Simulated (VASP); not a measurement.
Runs of VASP 6.6.1 on LiH. The structure is that of space group Fm-3m (No. 225), or close to it. The cells are those of the table. 

| task | cell | smearing | gap on the mesh (eV) | pressure (GPa) | relaxed volume (Å³/atom) |
| --- | --- | --- | --- | --- | --- |
| relaxation of cell and atoms | relaxed from a = 2.880 Å, angles 60.0°, 2 atoms | gaussian 0.02 eV | 2.73 | 0.0 | (a) |
| single point | a = 2.815 Å, angles 60.0°, 2 atoms | gaussian 0.02 eV | 2.73 | -0.1 | - |
| single point | a = 2.814 Å, angles 60.0°, 2 atoms | gaussian 0.01 eV | 2.73 | -0.1 | - |
| relaxation of cell and atoms | relaxed from a = 2.815 Å, angles 60.0°, 2 atoms | gaussian 0.01 eV | 2.73 | 0.0 | 7.86 |

Alike in all rows: level PBEsol; potentials or basis VASP PAW PBE potentials, release 64 (Li_sv, H); no spin polarisation; k mesh 10 × 10 × 10; cutoff (eV) 750.

Problem. Fill in the values left out.

Solution. (a) 7.87.

Caveats: the PAW data sets were made with another functional, which shifts forces and pressure a little.

A k mesh can miss the band edges.

Wall times with 2 atoms in the input: PBEsol single point (2 runs), 19 to 20 s each; PBEsol cell relaxation (2 runs), 33 to 50 s each. They ran on one MPI rank of Intel Xeon 8259CL. Launch command: `mpirun -np 1 vasp_std > vasp.out`. This isn't a like-for-like benchmark. The hosts were shared with other jobs.
